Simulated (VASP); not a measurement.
The system is GeCN2.

```xyz
4
Lattice="1.7938 1.0356 4.9220 -1.7938 1.0356 4.9220 0.0000 -2.0713 4.9220" Properties=species:S:1:pos:R:3 pbc="T T T"
Ge    0.0000    0.0000    0.0000
N     0.0000    0.0000    8.6219
N     0.0000    0.0000    6.1440
C     0.0000    0.0000    7.3829
```

- Program: VASP 6.6.1
- Task: relaxation of cell and atoms
- Functional: PBEsol
- Dispersion: D4
- Potentials or basis: VASP PAW PBE potentials, release 64 (Ge_d, N, C)
- Cutoff: 600 eV
- k mesh: 9 × 9 × 9
- Occupations: fermi-dirac, width 0.05 eV
- Spin: no spin polarisation

At the start: pressure -3.2 GPa; volume 13.72 Å³/atom.

Task: Where does the relaxation end?

Result: Over 19 steps the energy falls by 11.2 meV/atom and the volume is 12.92 Å³/atom (-5.8 %); space group R-3m (No. 166, to 0.1 Å) before and after.

The path:
| step | energy change (eV) | largest force (eV/Å) | pressure (GPa) | volume (Å³) |
| --- | --- | --- | --- | --- |
| 1 | 0.0000 | 0.0379 | -3.24 | 54.86 |
| 2 | -0.0209 | 1.1479 | 1.03 | 52.69 |
| 3 | -0.0214 | 1.0188 | 0.49 | 52.95 |
| 4 | -0.0298 | 0.8503 | 0.50 | 52.52 |
| 5 | -0.0390 | 0.4292 | 1.58 | 51.57 |
| 6 | -0.0389 | 0.3643 | 2.01 | 51.45 |
| 7 | -0.0390 | 0.3975 | 1.96 | 51.51 |
| 8 | -0.0421 | 0.1587 | 0.85 | 51.72 |
| 9 | -0.0429 | 0.0488 | -0.11 | 51.90 |
| 10 | -0.0430 | 0.0488 | -0.11 | 51.90 |
| 11 | -0.0434 | 0.0484 | -0.08 | 51.87 |
| 12 | -0.0439 | 0.0495 | -0.11 | 51.82 |
| 13 | -0.0446 | 0.0523 | -0.02 | 51.73 |
| 14 | -0.0444 | 0.0569 | 0.17 | 51.53 |
| 15 | -0.0448 | 0.0505 | 0.11 | 51.65 |
| 16 | -0.0447 | 0.1140 | 0.27 | 51.68 |
| 17 | -0.0448 | 0.0077 | 0.21 | 51.66 |
| 18 | -0.0448 | 0.0018 | -0.11 | 51.75 |
| 19 | -0.0448 | 0.0048 | 0.07 | 51.70 |

Final structure:
```yaml
crystal:
  lattice:
    - [1.74574, 1.00791, 4.89685]
    - [-1.74574, 1.00791, 4.89685]
    - [0.00000, -2.01581, 4.89685]
  atoms:
    - { symbol: Ge, position: [0.00000, 0.00000, 0.00000] }
    - { symbol: N, position: [0.58426, 0.58426, 0.58426] }
    - { symbol: N, position: [0.41574, 0.41574, 0.41574] }
    - { symbol: C, position: [0.50000, 0.50000, 0.50000] }
```

Caveat: the PAW data sets were made with another functional, which shifts forces and pressure a little.

Timing: the PBEsol+D4 cell relaxation behind this (4 atoms in its input) took 32 min of wall time on one MPI rank of Intel Xeon (Emerald Rapids). Command: `mpirun -np 1 vasp_std > vasp.out`. The host was shared, so the time is rough.
